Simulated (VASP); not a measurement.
# ZrS2 in VASP: notebook, part 2 of 3

VASP 6.6.1. The steps go on from the part before.

### Step 3. Single point, LDA

Input file INCAR:

```
  PREC = Accurate
  ENCUT = 400
  EDIFF = 1E-6
  ISMEAR = -1
  SIGMA = 0.05
  LREAL = False
  LASPH = True
  NELM = 120
  ALGO = Normal
  ISIF = 2
  LWAVE = False
  LCHARG = False
  NBANDS = 127
  GGA_COMPAT = False
  NELMDL = -8
```

Input file KPOINTS:

```
Automatic mesh
0
Gamma
  1 1 1
```

Input file POSCAR:

```
ZrS2
1.0
   11.0400000000      0.0000000000      0.0000000000
   -5.5200000000      9.5609200000      0.0000000000
    0.0000000000      0.0000000000     13.9000000000
Zr S
9 18
Direct
   -0.0197879929     -0.0023114930      0.1776474820
    0.0191800640      0.3422369395      0.1694892086
   -0.0234073270      0.6587650561      0.1876618705
    0.3162752156     -0.0034097137      0.1797913669
    0.3460489018      0.3387644704      0.1699640288
    0.3266692568      0.6802588035      0.1643884892
    0.6546683349      0.0009308728      0.1883309353
    0.6596445706      0.3152311702      0.1726402878
    0.6602002214      0.6711069646      0.1798489209
    0.2470357571      0.1247055723      0.2789136691
    0.1191613115      0.2199892897      0.0764028777
    0.2504412187      0.4561904085      0.2693309353
    0.1198479485      0.5607828535      0.0691079137
    0.2232154299      0.7773728888      0.2666115108
    0.1122594581      0.8781058727      0.0866187050
    0.5588572046      0.1089644093      0.2849352518
    0.4482661749      0.2205540889      0.0709352518
    0.5593720397      0.4364433548      0.2744892086
    0.4647738946      0.5536601080      0.0782158273
    0.5567710284      0.7745384335      0.2779136691
    0.4631514066      0.8981144074      0.0686258993
    0.8961639908      0.1121649381      0.2757841727
    0.7753009324      0.2163808504      0.0796187050
    0.9111150379      0.4308894960      0.2782877698
    0.7856650483      0.5508047343      0.0813021583
    0.8900534887      0.7858134991      0.2794748201
    0.7907226287      0.8900503299      0.0662949640
```

Potentials or basis: VASP PAW LDA potentials, release 64 (Zr_sv, S).

Launch:

```sh
> cat potpaw_LDA.64/Zr_sv/POTCAR potpaw_LDA.64/S/POTCAR > POTCAR
> mpirun -np 1 vasp_gam > vasp.out
```

OUTCAR:

```text
PREC = Accurate
   ENCUT = 400
   EDIFF = 1E-6
   ISMEAR = -1
   LREAL = False
   LASPH = True
   NELM = 120
   ISIF = 2
   NELMDL = -8

 ion  position               nearest neighbor table
   1  0.980  0.998  0.178-  22 2.34  27 2.39  26 2.48  11 2.57  15 2.72  10 2.91   9 3.57   2 3.61
                             7 3.62   4 3.72   3 3.72
   2  0.019  0.342  0.169-  24 2.42  11 2.49  13 2.51  12 2.61  23 2.65  22 2.65   6 3.58   1 3.61
                             5 3.63   3 3.76   8 3.83
   3  0.977  0.659  0.188-  25 2.35  26 2.42  15 2.54  24 2.57  14 2.60  13 2.85   9 3.56   8 3.66
                             1 3.72   4 3.74   2 3.76   6 3.77
   4  0.316  0.997  0.180-  15 2.35  10 2.36  14 2.43  17 2.63  16 2.74  21 2.82   6 3.56   5 3.63
                             8 3.66   7 3.71   1 3.72   3 3.74
   5  0.346  0.339  0.170-  19 2.42  12 2.46  18 2.51  17 2.52  11 2.53  10 2.55   9 3.58   8 3.60
                             4 3.63   2 3.63   6 3.88
   6  0.327  0.680  0.164-  13 2.39  14 2.39  21 2.49  12 2.62  20 2.72  19 2.80   4 3.56   2 3.58
                             7 3.60   9 3.74   3 3.77   5 3.88
   7  0.655  0.001  0.188-  16 2.37  21 2.48  20 2.50  23 2.56  22 2.61  27 2.91   8 3.45   6 3.60
                             1 3.62   9 3.67   4 3.71
   8  0.660  0.315  0.173-  23 2.43  17 2.47  16 2.52  18 2.55  25 2.59  24 2.82   7 3.45   5 3.60
                             3 3.66   4 3.66   2 3.83
   9  0.660  0.671  0.180-  19 2.35  20 2.40  26 2.60  18 2.61  27 2.63  25 2.72   3 3.56   1 3.57
[... 5 lines left out ...]
  14  0.223  0.777  0.267-   6 2.39   4 2.43   3 2.60
  15  0.112  0.878  0.087-   4 2.35   3 2.54   1 2.72
[... 10 lines left out ...]
  26  0.890  0.786  0.279-   3 2.42   1 2.48   9 2.60
  27  0.791  0.890  0.066-   1 2.39   9 2.63   7 2.91

  LATTYP: Found a hexagonal cell.
 ALAT       =    11.0400000000
 C/A-ratio  =     1.2590579710

  Lattice vectors:

 A1 = (  11.0400000000,   0.0000000000,   0.0000000000)
 A2 = (  -5.5200000000,   9.5609200000,   0.0000000000)
 A3 = (   0.0000000000,   0.0000000000,  13.9000000000)

Analysis of symmetry for initial positions (statically):
=====================================================================
 Subroutine PRICEL returns:
 Original cell was already a primitive cell.

 Routine SETGRP: Setting up the symmetry group for a
 hexagonal supercell.

 Subroutine GETGRP returns: Found  1 space group operations
 (whereof  1 operations were pure point group operations)
 out of a pool of 24 trial point group operations.

The static configuration has the point symmetry C_1 .

Analysis of symmetry for dynamics (positions and initial velocities):
=====================================================================
 Subroutine PRICEL returns:
 Original cell was already a primitive cell.

 Routine SETGRP: Setting up the symmetry group for a
 hexagonal supercell.

 Subroutine GETGRP returns: Found  1 space group operations
 (whereof  1 operations were pure point group operations)
 out of a pool of 24 trial point group operations.

The dynamic configuration has the point symmetry C_1 .

 Subroutine INISYM returns: Found  1 space group operations
 (whereof  1 operations are pure point group operations),
 and found     1 'primitive' translations

----------------------------------------------------------------------------------------

[... 96 lines left out ...]

 Following reciprocal coordinates:
            Coordinates               Weight
  0.000000  0.000000  0.000000      1.000000
   k-points           NKPTS =      1   k-points in BZ     NKDIM =      1   number of bands    NBANDS=    127
   number of dos      NEDOS =    301   number of ions     NIONS =     27
   total plane-waves  NPLWV = 497664
   dimension x,y,z NGX =    72 NGY =   72 NGZ =   96
   dimension x,y,z NGXF=   144 NGYF=  144 NGZF=  192
   ions per type =               9  18
   NGX,Y,Z   is equivalent  to a cutoff of  10.84, 10.84, 11.48 a.u.
   NGXF,Y,Z  is equivalent  to a cutoff of  21.68, 21.68, 22.96 a.u.
 SYSTEM =  unknown system
   PREC   = accura    normal or accurate (medium, high low for compatibility)
   ISTART =      0    job   : 0-new  1-cont  2-samecut
   ICHARG =      2    charge: 1-file 2-atom 10-const
   ISPIN  =      1    spin polarized calculation?
   LNONCOLLINEAR =      F non collinear calculations
   LSORBIT =      F    spin-orbit coupling
   LASPH  =      T    aspherical Exc in radial PAW
   ENCUT  =  400.0 eV  29.40 Ry    5.42 a.u.  18.00 18.00 22.67*2*pi/ulx,y,z
   NELM   =    120;   NELMIN=  2; NELMDL= -8     # of ELM steps
   EDIFF  = 0.1E-05   stopping-criterion for ELM
   LREAL  =      F    real-space projection
   EDIFFG = 0.1E-04   stopping-criterion for IOM
   NSW    =      0    number of steps for IOM
   IBRION =     -1    ionic relax: 0-MD 1-quasi-New 2-CG
   NFREE  =      0    steps in history (QN), initial steepest desc. (CG)
   ISIF   =      2    stress and relaxation
   ISYM   =      2    0-nonsym 1-usesym 2-fastsym
   POTIM  = 0.5000    time-step for ionic-motion
   TEBEG  =    0.0;   TEEND  =   0.0 temperature during run
   PSTRESS=    0.0 pullay stress
   NELECT =     216.0000    total number of electrons
   NUPDOWN=      -1.0000    fix difference up-down
   EMIN   =  10.00;   EMAX   =-10.00  energy-range for DOS
   EFERMI =   0.00;   METHOD = LEGACY
   ISMEAR =    -1;   SIGMA  =   0.05  broadening in eV -4-tet -1-fermi 0-gaus
   EFERMI_NEDOS =   21; number of points for ismear=-14 and -15
   IALGO  =     38    algorithm
   IMIX   =      4    mixing-type and parameters
     AMIX     =   0.40;   BMIX     =  1.00
     AMIX_MAG =   1.60;   BMIX_MAG =  1.00
  volume/ion in A,a.u.               =      54.34       366.70
  Fermi-wavevector in a.u.,A,eV,Ry     =   0.864433  1.633542 10.166888  0.747245
  Thomas-Fermi vector in A             =   1.982530
   LORBIT       =      0    0 simple, 1 ext, 2 COOP (PROOUT), +10 PAW based schemes
   GGA     = CA    functional components
   LHFCALC =     F    Hartree Fock is set to
   AEXX    =    0.0000 exact exchange contribution
   IVDW    =     0    specifies the selected vdW correction
   LEPSILON=     F    determine dielectric tensor
   LRPA    =     F    only Hartree local field effects (RPA)
 non-spin polarized calculation
  energy-cutoff  :      400.00
  volume of cell :     1467.18
 maximum number of plane-waves:     13289
   NGX = 37   NGY = 37   NGZ = 45

 number of electron     216.0000005 magnetization

 Free energy of the ion-electron system (eV)
  ---------------------------------------------------
  ext. energy  EPLUGINS =         0.00000000
  ---------------------------------------------------
  free energy    TOTEN  =      -206.24089806 eV

  energy without entropy =     -206.24089665  energy(sigma->0) =     -206.24089736

 E-fermi :  -1.4468     XC(G=0):  -4.7558

 val. band max:       -2.1902516406   @ k =   0.0000   0.0000   0.0000
 cond. band min:      -0.7003481232   @ k =   0.0000   0.0000   0.0000
 fundamental gap:      1.4899035174
 Fermi energy:        -1.4468288542

 k-point     1 :       0.0000    0.0000    0.0000
  band No.  band energies     occupation
      1     -50.5243      2.00000
      2     -50.4932      2.00000
      3     -50.4336      2.00000
      4     -50.4213      2.00000
      5     -50.4092      2.00000
      6     -50.3730      2.00000
[... 112 lines left out ...]
    119       0.6578      0.00000
    120       0.8412      0.00000
 [bands above 120 left out]

------------------------ aborting loop because EDIFF is reached ----------------------------------------

  FORCE on cell =-STRESS in cart. coord.  units (eV):
  Direction    XX          YY          ZZ          XY          YZ          ZX
  --------------------------------------------------------------------------------------
  -------------------------------------------------------------------------------------
  Total        1.8259490     -0.5817935      6.5158259     -1.9008731      4.3795711     -2.3299094
  in kB        1.9939565     -0.6353249      7.1153538     -2.0757744      4.7825399     -2.5442867
  external PRESSURE =       2.8246618 kB  Pullay stress =       0.0000000 kB

 VOLUME and BASIS-vectors are now :
 -----------------------------------------------------------------------------
  energy-cutoff  :      400.00
  volume of cell :     1467.18
      direct lattice vectors                 reciprocal lattice vectors
    11.040000000  0.000000000  0.000000000     0.090579710  0.052296223  0.000000000
    -5.520000000  9.560920000  0.000000000     0.000000000  0.104592445  0.000000000
     0.000000000  0.000000000 13.900000000     0.000000000  0.000000000  0.071942446

 POSITION                                       TOTAL-FORCE (eV/Angst)
 -----------------------------------------------------------------------------------
      5.31430      9.53882      2.46930         1.218882      0.297462     -0.907865
     -1.67740      3.27210      2.35590        -0.049854      0.055913     -0.063778
      7.14520      6.29840      2.60850         0.964404     -0.227384      0.047437
     -2.00950      9.52832      2.49910         0.595486      0.919836     -0.503903
      1.95040      3.23890      2.36250        -0.387311     -0.546394      0.432317
     -0.14860      6.50390      2.28500         1.019030     -0.584861      0.063211
[... 19 lines left out ...]
      5.48850      7.51310      3.88470         0.040923     -0.338431      0.712777
      3.81650      8.50970      0.92150        -0.420851     -0.354645      0.674427
 -----------------------------------------------------------------------------------
    total drift:                                0.000078      0.000118     -0.000382

  FREE ENERGIE OF THE ION-ELECTRON SYSTEM (eV)
  ---------------------------------------------------
  free  energy   TOTEN  =      -206.2408980618 eV

  energy  without entropy=     -206.2408966502  energy(sigma->0) =     -206.24089736
```

Wall time 3.3 min (1 thread of Intel Xeon 6975P-C (Granite Rapids), shared host); peak memory 0.66 GiB.

Results:

| Quantity | Value |
| --- | --- |
| Free energy | -206.2409 eV |
| Largest force | 1.578 eV/Å |

Forces on the atoms (eV/Å):
```
Zr   1.219  0.297 -0.908
Zr  -0.050  0.056 -0.064
Zr   0.964 -0.227  0.047
Zr   0.595  0.920 -0.504
Zr  -0.387 -0.546  0.432
Zr   1.019 -0.585  0.063
Zr   0.792 -0.169 -0.840
Zr  -0.268  0.938  0.363
Zr   0.659 -0.212 -0.065
S   -0.639 -0.200  0.226
S    0.117 -0.349 -0.159
S   -1.048  0.103 -0.150
S   -0.418 -0.432 -0.155
S    0.452 -0.354  1.369
S   -0.724 -0.179 -0.819
S   -0.309  0.275  0.275
S    0.554 -0.421 -0.136
S    0.368  0.508  0.098
S   -0.729  0.523 -1.297
S   -0.349  0.179  0.307
S   -0.111 -0.107  0.455
S   -0.558  0.414  0.533
S    0.709 -0.207 -0.215
S   -1.122  0.675  0.088
S   -0.357 -0.208 -0.333
S    0.041 -0.338  0.713
S   -0.421 -0.355  0.674
```

Caveat: the k points lie up to 0.66 Å⁻¹ apart; there is no dipole correction, which matters where the two faces differ.

### Step 4. Single point, LDA

Input file INCAR:

```
SYSTEM = ZrS2
  PREC = Accurate
  ENCUT = 400
  EDIFF = 1E-6
  ISMEAR = -1
  SIGMA = 0.05
  LREAL = .False.
  LASPH = .True.
  NELM = 120
  ALGO = Normal
  ISIF = 2
  LWAVE = .False.
  LCHARG = .False.
  GGA = CA
  NBANDS = 127
  GGA_COMPAT = .False.
  NELMDL = -8
```

Input file KPOINTS:

```
Automatic mesh
0
Gamma
  1 1 1
  0 0 0
```

Input file POSCAR:

```
ZrS2
1.0
   11.0400000000      0.0000000000      0.0000000000
   -5.5200000000      9.5609200000      0.0000000000
    0.0000000000      0.0000000000     13.9000000000
Zr S
9 18
Direct
    0.0054986375     -0.0006693916      0.1783669065
    0.0033137948      0.3257217925      0.1877338129
    0.0069106294      0.6725712588      0.1629424460
    0.3326309615     -0.0019663380      0.1783884892
    0.3395264657      0.3406471344      0.1716978417
    0.3298312840      0.6645176406      0.1915755396
    0.6657889687     -0.0003242366      0.1621798561
    0.6832578737      0.3403019793      0.1809928058
    0.6653195506      0.6706572171      0.1758417266
    0.2189589136      0.1060881170      0.2825899281
    0.0956457267      0.2245704388      0.0733741007
    0.2175509508      0.4305548002      0.2858345324
    0.1163704976      0.5526141836      0.0793597122
    0.2050719655      0.7783142208      0.2830215827
    0.1118880908      0.8960225585      0.0643309353
    0.5544468637      0.1038393795      0.2711726619
    0.4388354258      0.2205331704      0.0724964029
    0.5495043092      0.4380122415      0.2794892086
    0.4422602326      0.5666400305      0.0716474820
    0.5579127768      0.7842132347      0.2819712230
    0.4247535168      0.8724055844      0.0821007194
    0.8682625886      0.0997498149      0.2785899281
    0.7763154741      0.2287541366      0.0712086331
    0.8973370096      0.4549457584      0.2780503597
    0.7678143814      0.5465164440      0.0756043165
    0.8861280940      0.7778540140      0.2634028777
    0.7796588092      0.8857306619      0.0687553957
```

Launch:

```sh
> cat potpaw_LDA.64/Zr_sv/POTCAR potpaw_LDA.64/S/POTCAR > POTCAR
> mpirun -np 1 vasp_gam > vasp.out
```

Run time: 2.8 min. Hardware: 1 thread of Intel Xeon 6975P-C (Granite Rapids), shared host; peak memory 0.65 GiB.

The run converged. Its results:

* Free energy: -206.8747 eV
* Largest force: 1.024 eV/Å

Forces in eV/Å, atoms in the order of the input:
```
Zr   0.081  0.698 -0.384
Zr  -0.163  0.045 -0.273
Zr   0.274 -0.275 -0.234
Zr  -0.001  0.915 -0.096
Zr   0.796 -0.334 -0.371
Zr   0.134  0.139  0.055
Zr   0.175  0.242 -0.076
Zr  -0.480 -0.278  0.071
Zr  -0.382 -0.265 -0.221
S   -0.356  0.121 -0.718
S    0.475 -0.198  0.432
S   -0.027  0.361 -0.168
S   -0.182 -0.044  0.216
S    0.245 -0.250 -0.460
S   -0.119 -0.129  0.675
S   -0.143  0.122 -0.005
S   -0.268 -0.112  0.738
S   -0.309  0.258 -0.552
S   -0.127 -0.531  0.866
S    0.084 -0.299 -0.524
S    0.245  0.013 -0.250
S    0.377  0.088 -0.345
S    0.203 -0.333  0.372
S   -0.371 -0.055 -0.103
S   -0.012  0.312  0.044
S    0.236 -0.154  0.953
S   -0.387 -0.058  0.358
```

Levels at points of the mesh, in eV from the Fermi level:
| k point | band 104 | band 105 | band 106 | band 107 | band 108 | band 109 | band 110 | band 111 | band 112 | band 113 |
| --- | --- | --- | --- | --- | --- | --- | --- | --- | --- | --- |
| (0.00, 0.00, 0.00) | -1.29 | -1.26 | -1.17 | -0.65 | -0.61 | 0.62 | 0.65 | 0.72 | 0.73 | 0.77 |

Caveat: the k points lie up to 0.66 Å⁻¹ apart; there is no dipole correction, which matters where the two faces differ.

(Continued in part 3 of 3.)
